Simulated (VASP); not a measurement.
# LaAl2Bi2 (I4/mmm) in VASP: relaxation of the atoms with PBE

Aim: the relaxation of the atoms of LaAl2Bi2 with PBE.

All numbers are computed with VASP 6.6.1; they aren't measurements. Logs are shortened: lines on timing, memory, paths and dates and some standing lists are left out, and cuts for length are marked.

**1. The cell of the first run**

It takes space group I4/mmm (No. 139, tetragonal). Conventional cell: a = 4.774 Å, b = 4.774 Å, c = 12.251 Å, α = 90.00°, β = 90.00°, γ = 90.00°. Within 3.9 Å of Al (site symmetry -4m2) lie 4 Bi at 2.86 Å and 4 Al at 3.38 Å and 4 La at 3.88 Å. Within 4.8 Å of La (site symmetry 4/mmm) lie 10 Bi at 3.69 to 4.63 Å and 8 Al at 3.88 Å and 4 La at 4.77 Å. Bi (site symmetry 4mm) has 4 Al at 2.86 Å and 1 Bi at 2.99 Å and 4 La at 3.69 Å within 3.8 Å.

**2. Relaxation of the atoms, PBE**

Contents of INCAR:

```
PREC     = Accurate       # precision mode
ENCUT    = 520            # plane-wave cutoff, eV
EDIFF    = 1E-7           # SCF threshold, eV
ISMEAR   = 1              # smearing method
SIGMA    = 0.1594         # smearing width, eV
LREAL    = False          # projectors in reciprocal space
LASPH    = True           # aspherical terms in the spheres
NELM     = 100            # most SCF steps
ALGO     = Normal         # electronic algorithm
ISIF     = 2              # what is computed and relaxed
LWAVE    = False          # write WAVECAR
LCHARG   = False          # write CHGCAR
GGA      = PE             # functional
IBRION   = 2              # ionic algorithm
NSW      = 60             # ionic steps
EDIFFG   = -0.01          # ionic threshold
KPAR     = 2
```

Contents of KPOINTS:

```
regular mesh
0
Gamma
  7 7 7
```

Contents of POSCAR:

```
LaAl2Bi2
1.0
    0.0000000000      4.7737710000      0.0000000000
    4.7737710000      0.0000000000      0.0000000000
    2.3868850000      2.3868850000     -6.1257090000
Al La Bi
2 1 2
Direct
    0.7500000000      0.2500000000      0.5000000000
    0.2500000000      0.7500000000      0.5000000000
    0.0000000000      0.0000000000      0.0000000000
    0.3780000000      0.3780000000      0.2440000000
    0.6220000000      0.6220000000      0.7560000000
```

Potentials or basis: VASP PAW PBE potentials, release 64 (Al, La, Bi_d).

On the command line:

```bash
$ cat potpaw_PBE.64/Al/POTCAR potpaw_PBE.64/La/POTCAR potpaw_PBE.64/Bi_d/POTCAR > POTCAR
$ mpirun -np 2 vasp_std > vasp.out
```

OUTCAR:

```text
PREC = Accurate
   ENCUT = 520
   EDIFF = 1E-7
   ISMEAR = 1
   LREAL = False
   LASPH = True
   NELM = 100
   ISIF = 2
   GGA = PE
   IBRION = 2
   NSW = 60
   EDIFFG = -0.01

 ion  position               nearest neighbor table
   1  0.750  0.250  0.500-   4 2.86   5 2.86   4 2.86   5 2.86
   2  0.250  0.750  0.500-   4 2.86   5 2.86   4 2.86   5 2.86
   3  0.000  0.000  0.000-   4 3.69   5 3.69   5 3.69   5 3.69   4 3.69   4 3.69   5 3.69   4 3.69

   4  0.378  0.378  0.244-   1 2.86   2 2.86   2 2.86   1 2.86   5 2.99   3 3.69   3 3.69   3 3.69
                             3 3.69
   5  0.622  0.622  0.756-   1 2.86   2 2.86   2 2.86   1 2.86   4 2.99   3 3.69   3 3.69   3 3.69
                             3 3.69

  LATTYP: Found a body centered tetragonal cell.
 ALAT       =     4.7737710000
 C/A-ratio  =     2.5664025359

  Lattice vectors:

 A1 = (  -2.3868850000,   2.3868860000,   6.1257090000)
 A2 = (   2.3868860000,  -2.3868850000,   6.1257090000)
 A3 = (   2.3868850000,   2.3868850000,  -6.1257090000)

Analysis of symmetry for initial positions (statically):
=====================================================================
 Subroutine PRICEL returns:
 Original cell was already a primitive cell.

 Routine SETGRP: Setting up the symmetry group for a
 body centered tetragonal supercell.

 Subroutine GETGRP returns: Found 16 space group operations
 (whereof 16 operations were pure point group operations)
 out of a pool of 16 trial point group operations.

The static configuration has the point symmetry D_4h.

Analysis of symmetry for dynamics (positions and initial velocities):
=====================================================================
 Subroutine PRICEL returns:
 Original cell was already a primitive cell.

 Routine SETGRP: Setting up the symmetry group for a
 body centered tetragonal supercell.

 Subroutine GETGRP returns: Found 16 space group operations
 (whereof 16 operations were pure point group operations)
 out of a pool of 16 trial point group operations.

The dynamic configuration has the point symmetry D_4h.

 Subroutine INISYM returns: Found 16 space group operations
 (whereof 16 operations are pure point group operations),
 and found     1 'primitive' translations

----------------------------------------------------------------------------------------

                                     Primitive cell

  volume of cell :     139.5981

  direct lattice vectors                    reciprocal lattice vectors
     0.000000000  4.773771000  0.000000000     0.000000000  0.209478000  0.081623188
     4.773771000  0.000000000  0.000000000     0.209478000  0.000000000  0.081623188
     2.386885000  2.386885000 -6.125709000     0.000000000  0.000000000 -0.163246410

  length of vectors
     4.773771000  4.773771000  6.994194075     0.224818543  0.224818543  0.163246410

  position of ions in fractional coordinates (direct lattice)
     0.750000000  0.250000000  0.500000000
     0.250000000  0.750000000  0.500000000
     0.000000000  0.000000000  0.000000000
     0.378000000  0.378000000  0.244000000
     0.622000000  0.622000000  0.756000000

  ion indices of the primitive-cell ions
   primitive index   ion index
                 1           1
                 2           2
                 3           3
                 4           4
                 5           5

----------------------------------------------------------------------------------------

 KPOINTS: regular mesh

Automatic generation of k-mesh.
 Grid dimensions read from file:
 generate k-points for:    7    7    7

 Generating k-lattice:

  Cartesian coordinates                     Fractional coordinates (reciprocal lattice)
     0.000000000  0.029925429  0.011660455     0.142857143  0.000000000  0.000000000
     0.029925429  0.000000000  0.011660455     0.000000000  0.142857143  0.000000000
     0.000000000  0.000000000 -0.023320916     0.000000000  0.000000000  0.142857143

  Length of vectors
     0.032116935  0.032116935  0.023320916

  Shift w.r.t. Gamma in fractional coordinates (k-lattice)
     0.000000000  0.000000000  0.000000000

 Subroutine IBZKPT returns following result:
 ===========================================

 Found     40 irreducible k-points:

 Following reciprocal coordinates:
            Coordinates               Weight
  0.000000  0.000000  0.000000      1.000000
  0.142857  0.000000  0.000000      8.000000
  0.285714  0.000000  0.000000      8.000000
  0.428571  0.000000  0.000000      8.000000
  0.142857  0.142857  0.000000      8.000000
  0.285714  0.142857  0.000000     16.000000
[... 16 lines left out ...]
  0.285714  0.285714  0.142857      8.000000
  0.428571  0.285714  0.142857     16.000000
 [... further k-points ...]
   k-points           NKPTS =     40   k-points in BZ     NKDIM =     40   number of bands    NBANDS=     28
   number of dos      NEDOS =    301   number of ions     NIONS =      5
   total plane-waves  NPLWV =  69984
   dimension x,y,z NGX =    36 NGY =   36 NGZ =   54
   dimension x,y,z NGXF=    72 NGYF=   72 NGZF=  108
   ions per type =               2   1   2
   NGX,Y,Z   is equivalent  to a cutoff of  12.54, 12.54, 12.84 a.u.
   NGXF,Y,Z  is equivalent  to a cutoff of  25.07, 25.07, 25.67 a.u.
 SYSTEM =  unknown system
   PREC   = accura    normal or accurate (medium, high low for compatibility)
   ISTART =      0    job   : 0-new  1-cont  2-samecut
   ICHARG =      2    charge: 1-file 2-atom 10-const
   ISPIN  =      1    spin polarized calculation?
   LNONCOLLINEAR =      F non collinear calculations
   LSORBIT =      F    spin-orbit coupling
   LASPH  =      T    aspherical Exc in radial PAW
   ENCUT  =  520.0 eV  38.22 Ry    6.18 a.u.   8.88  8.88 13.00*2*pi/ulx,y,z
   NELM   =    100;   NELMIN=  2; NELMDL= -5     # of ELM steps
   EDIFF  = 0.1E-06   stopping-criterion for ELM
   LREAL  =      F    real-space projection
   EDIFFG = -.1E-01   stopping-criterion for IOM
   NSW    =     60    number of steps for IOM
   IBRION =      2    ionic relax: 0-MD 1-quasi-New 2-CG
   NFREE  =      1    steps in history (QN), initial steepest desc. (CG)
   ISIF   =      2    stress and relaxation
   ISYM   =      2    0-nonsym 1-usesym 2-fastsym
   POTIM  = 0.5000    time-step for ionic-motion
   TEBEG  =    0.0;   TEEND  =   0.0 temperature during run
   PSTRESS=    0.0 pullay stress
   NELECT =      47.0000    total number of electrons
   NUPDOWN=      -1.0000    fix difference up-down
   EMIN   =  10.00;   EMAX   =-10.00  energy-range for DOS
   EFERMI =   0.00;   METHOD = LEGACY
   ISMEAR =     1;   SIGMA  =   0.16  broadening in eV -4-tet -1-fermi 0-gaus
   EFERMI_NEDOS =   21; number of points for ismear=-14 and -15
   IALGO  =     38    algorithm
   IMIX   =      4    mixing-type and parameters
     AMIX     =   0.40;   BMIX     =  1.00
     AMIX_MAG =   1.60;   BMIX_MAG =  1.00
  volume/ion in A,a.u.               =      27.92       188.41
  Fermi-wavevector in a.u.,A,eV,Ry     =   1.138888  2.152186 17.647647  1.297065
  Thomas-Fermi vector in A             =   2.275592
   LORBIT       =      0    0 simple, 1 ext, 2 COOP (PROOUT), +10 PAW based schemes
   GGA     = PE    functional components
   LHFCALC =     F    Hartree Fock is set to
   AEXX    =    0.0000 exact exchange contribution
   IVDW    =     0    specifies the selected vdW correction
   LEPSILON=     F    determine dielectric tensor
   LRPA    =     F    only Hartree local field effects (RPA)
 conjugate gradient relaxation of ions
 non-spin polarized calculation
 Methfessel and Paxton  Order N= 1 SIGMA  =   0.16
  energy-cutoff  :      520.00
  volume of cell :      139.60
 maximum number of plane-waves:      3788
   NGX = 17   NGY = 17   NGZ = 27

--------------------------------------- Ionic step        1  -------------------------------------------

 number of electron      47.0000003 magnetization

 Free energy of the ion-electron system (eV)
  ---------------------------------------------------
  ext. energy  EPLUGINS =         0.00000000
  ---------------------------------------------------
  free energy    TOTEN  =       -19.85938497 eV

  energy without entropy =      -19.85521363  energy(sigma->0) =      -19.85799452

------------------------ aborting loop because EDIFF is reached ----------------------------------------

  FORCE on cell =-STRESS in cart. coord.  units (eV):
  Direction    XX          YY          ZZ          XY          YZ          ZX
  --------------------------------------------------------------------------------------
  -------------------------------------------------------------------------------------
  Total        2.1143824      2.1143824      4.4785382      0.0000000      0.0000004      0.0000004
  in kB       24.2669165     24.2669165     51.4005000      0.0000000      0.0000042      0.0000042
  external PRESSURE =      33.3114443 kB  Pullay stress =       0.0000000 kB
[... 63 lines left out ...]
  energy  without entropy=      -19.8695984864  energy(sigma->0) =      -19.87175299

--------------------------------------- Ionic step        3  -------------------------------------------

 number of electron      46.9999997 magnetization

 Free energy of the ion-electron system (eV)
  ---------------------------------------------------
  ext. energy  EPLUGINS =         0.00000000
  ---------------------------------------------------
  free energy    TOTEN  =       -19.87762100 eV

  energy without entropy =      -19.87469803  energy(sigma->0) =      -19.87664668

 E-fermi :   7.9695     XC(G=0):  -9.7784

 val. band max:        7.9438707918   @ k =  -0.2857  -0.4286   0.1429
 cond. band min:       7.9894249668   @ k =   0.0000   0.0000   0.4286
 fundamental gap:      0.0455541750
 Fermi energy:         7.9694595303

 k-point     1 :       0.0000    0.0000    0.0000
  band No.  band energies     occupation
      1     -25.9105      2.00000
      2     -15.3204      2.00000
      3     -15.2466      2.00000
      4     -15.2466      2.00000
      5     -15.1879      2.00000
      6     -15.1833      2.00000
[... 733 lines left out ...]
     27       8.8584     -0.00000
     28       8.8986     -0.00000

 [... further k-points ...]

------------------------ aborting loop because EDIFF is reached ----------------------------------------

  FORCE on cell =-STRESS in cart. coord.  units (eV):
  Direction    XX          YY          ZZ          XY          YZ          ZX
  --------------------------------------------------------------------------------------
  -------------------------------------------------------------------------------------
  Total        2.5422043      2.5422043      3.6081535      0.0000000      0.0000003      0.0000003
  in kB       29.1770585     29.1770585     41.4110326      0.0000000      0.0000034      0.0000034
  external PRESSURE =      33.2550499 kB  Pullay stress =       0.0000000 kB
[... 20 lines left out ...]
  FREE ENERGIE OF THE ION-ELECTRON SYSTEM (eV)
  ---------------------------------------------------
  free  energy   TOTEN  =       -19.8776210043 eV

  energy  without entropy=      -19.8746980274  energy(sigma->0) =      -19.87664668

 reached required accuracy - stopping structural energy minimisation
```

Wall time 6.1 min (2 MPI ranks of Intel Xeon Platinum 8259CL at 2.50GHz (Skylake/Cascade Lake), shared host); peak memory 0.37 GiB.

Results:

```yaml
Free_energy: -19.8776 eV
Energy_gained_by_relaxing: 3.6 meV/atom
Ionic_steps: 3
Pressure_after_relaxing: 3.3 GPa
Band_gap_on_the_k_mesh: zero (an odd number of electrons rules out a gap without spin polarisation)
```

Stress tensor (GPa, compression positive):
```
2.92 0.00 0.00
0.00 2.92 0.00
0.00 0.00 4.14
```

The path:
```
step  energy change (eV)  largest force (eV/Å)  pressure (GPa)
   1              0.0000                0.4294            3.33
   2             -0.0134                0.2198            3.31
   3             -0.0182                0.0016            3.33
```

Final structure:
```cif
data_structure
_symmetry_space_group_name_H-M 'P 1'
_symmetry_Int_Tables_number 1
_cell_length_a 4.7738
_cell_length_b 4.7738
_cell_length_c 6.9942
_cell_angle_alpha 70.046
_cell_angle_beta 70.046
_cell_angle_gamma 90.000
_cell_volume 139.60
loop_
_atom_site_label
_atom_site_type_symbol
_atom_site_fract_x
_atom_site_fract_y
_atom_site_fract_z
_atom_site_occupancy
Al1 Al 0.75000 0.25000 0.50000 1
Al2 Al 0.25000 0.75000 0.50000 1
La1 La 0.00000 0.00000 0.00000 1
Bi1 Bi 0.37454 0.37454 0.25093 1
Bi2 Bi 0.62546 0.62546 0.74907 1
```

Levels at points of the mesh, in eV from the Fermi level:
```tsv
k point	band 22	band 23	band 24	band 25	band 26	band 27
(0.00, 0.00, 0.00)	-2.17	-1.32	-0.79	-0.61	0.89	0.90
```

Caveat: spin-orbit coupling is left out, which moves the levels of the heavy elements.

The gap in the log of VASP goes by the Fermi energy; the results here count the filled bands.